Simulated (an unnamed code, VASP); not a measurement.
## MoH2: VASP beside the unnamed code

File INCAR:

```
SYSTEM = MoH2
PREC     = Accurate       ! precision mode
ENCUT    = 600            ! plane-wave cutoff, eV
EDIFF    = 1E-6           ! SCF threshold, eV
ISMEAR   = 0              ! smearing method
SIGMA    = 0.1            ! smearing width, eV
LREAL    = .False.        ! projectors in reciprocal space
LASPH    = .True.         ! aspherical terms in the spheres
NELM     = 100            ! most SCF steps
ALGO     = Normal         ! electronic algorithm
ISIF     = 3              ! what is computed and relaxed
LWAVE    = .False.        ! write WAVECAR
LCHARG   = .False.        ! write CHGCAR
GGA      = PE             ! functional
IBRION   = 2              ! ionic algorithm
NSW      = 80             ! ionic steps
EDIFFG   = -0.05          ! ionic threshold
```

The input KPOINTS:

```
regular mesh
0
Gamma
  8 8 8
  0 0 0
```

File POSCAR:

```
MoH2
1.0
    0.0000000000      2.1108626963      2.1108626963
    2.1108626963      0.0000000000      2.1108626963
    2.1108626963      2.1108626963      0.0000000000
Mo H
1 2
Direct
    0.0000000000      0.0000000000      0.0000000000
    0.2500000000      0.2500000000      0.2500000000
    0.7500000000      0.7500000000      0.7500000000
```

Input for the unnamed code:

```yaml
crystal:
  lattice:
    - [0.0, 2.1108626963, 2.1108626963]
    - [2.1108626963, 0.0, 2.1108626963]
    - [2.1108626963, 2.1108626963, 0.0]
  atoms:
    - { symbol: Mo, position: [0.0, 0.0, 0.0] }
    - { symbol: H, position: [0.25, 0.25, 0.25] }
    - { symbol: H, position: [0.75, 0.75, 0.75] }
basis:
  ecutwfc: 420
kpoints:
  mp_grid: { grid: [8, 8, 8] }
hamiltonian:
  xc: pbe
scf:
  occupations: { method: gaussian, width: 0.1 }
output:
  forces: true
  stress: true
  eigenvalues: true
relax:
  adjacent_minimum: "off"
  f_tol: 0.05
  max_steps: 60
  cell: { stress_tol: 0.5 }
```

Alike in both runs: task relaxation of cell and atoms; functional PBE; k mesh 8 × 8 × 8; occupations gaussian, width 0.1 eV; no spin polarisation.

|  | VASP | unnamed code |
| --- | --- | --- |
| version | VASP 6.6.1 | unnamed code |
| potentials or method | VASP PAW PBE potentials, release 64 (Mo_sv, H), cutoff 600 eV | scalar-relativistic, plane waves, PAW |
| valence electrons in the cell | 16 | 16 |

|  | VASP | unnamed code | unnamed code less VASP |
| --- | --- | --- | --- |
| gap on the k mesh at the Fermi level, each at its own relaxed structure (eV) | none | none | - |
| relaxed volume (Å³/atom) | 7.14 | 7.13 | -0.008 |
| relaxed cell length with the largest relative difference (Å) | 3.118 | 3.116 | -0.0012 |

A gap of «none» marks a metal or a gap that the smearing closes.
